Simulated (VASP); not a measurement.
Input of a VASP 6.6.1 run:

File POSCAR:

```
MoS2
1.0
    3.1202007737      0.0000000000      0.0000000000
   -1.5601003868      2.7021731349      0.0000000000
    0.0000000000      0.0000000000     30.5725179208
Mo S
1 2
Direct
    0.3333333333      0.6666666667      0.2943820337
    0.6666666667      0.3333333333      0.3458407805
    0.6666666667      0.3333333333      0.2429232868
```

Contents of INCAR.step1:

```
SYSTEM = MoS2
ALGO     = Normal         ! electronic algorithm
DIPOL    = 0.5 0.5 0.294
EDIFF    = 1E-4           ! SCF threshold, eV
ENCUT    = 520            ! plane-wave cutoff, eV
GGA      = PE             ! functional
IDIPOL   = 3            
ISMEAR   = 0              ! smearing method
LASPH    = .True.         ! aspherical terms in the spheres
LCHARG   = .False.        ! write CHGCAR
LDIPOL   = .True.       
LREAL    = .False.        ! projectors in reciprocal space
LWAVE    = .True.         ! write WAVECAR
NBANDS   = 20             ! bands
NELM     = 80             ! most SCF steps
PREC     = Accurate       ! precision mode
SIGMA    = 0.01           ! smearing width, eV
```

The input INCAR.step2:

```
SYSTEM = MoS2
ALGO     = Normal         ! electronic algorithm
DIPOL    = 0.5 0.5 0.294
EDIFF    = 1E-7           ! SCF threshold, eV
ENCUT    = 520            ! plane-wave cutoff, eV
IDIPOL   = 3            
ISIF     = 2              ! what is computed and relaxed
ISMEAR   = 0              ! smearing method
ISTART   = 1            
LASPH    = .True.         ! aspherical terms in the spheres
LCHARG   = .False.        ! write CHGCAR
LDIPOL   = .True.       
LMIXTAU  = .True.       
LREAL    = .False.        ! projectors in reciprocal space
LWAVE    = .False.        ! write WAVECAR
METAGGA  = R2SCAN         ! meta-GGA
NBANDS   = 20             ! bands
NELM     = 80             ! most SCF steps
PREC     = Accurate       ! precision mode
SIGMA    = 0.01           ! smearing width, eV
```

Contents of KPOINTS:

```
k-points
0
Gamma
  12 12 1
  0 0 0
```

Potentials or basis: VASP PAW PBE potentials, release 64 (Mo_sv, S).

Run with:

```bash
$ cat potpaw_PBE.64/Mo_sv/POTCAR potpaw_PBE.64/S/POTCAR > POTCAR
$ cp INCAR.step1 INCAR
$ mpirun -np 1 vasp_std > vasp.out
$ cp INCAR.step2 INCAR
$ mpirun -np 1 vasp_std > vasp.out
```

(1) Predict the largest force.

(2) What does it give for the band gap on the k mesh?

Answers

(1) 0.007 eV/Å.

(2) 2.02 eV, direct.

Caveat: the cell differs from its parent crystal (strain -2.0%); the PAW data sets were made with another functional, which shifts forces and pressure a little.

Cost: the r2SCAN single point behind this (3 atoms in its input) needed 9 min (wall time) on one MPI rank of Intel Xeon Platinum 8488C (Sapphire Rapids). The host was shared, so the time is rough.
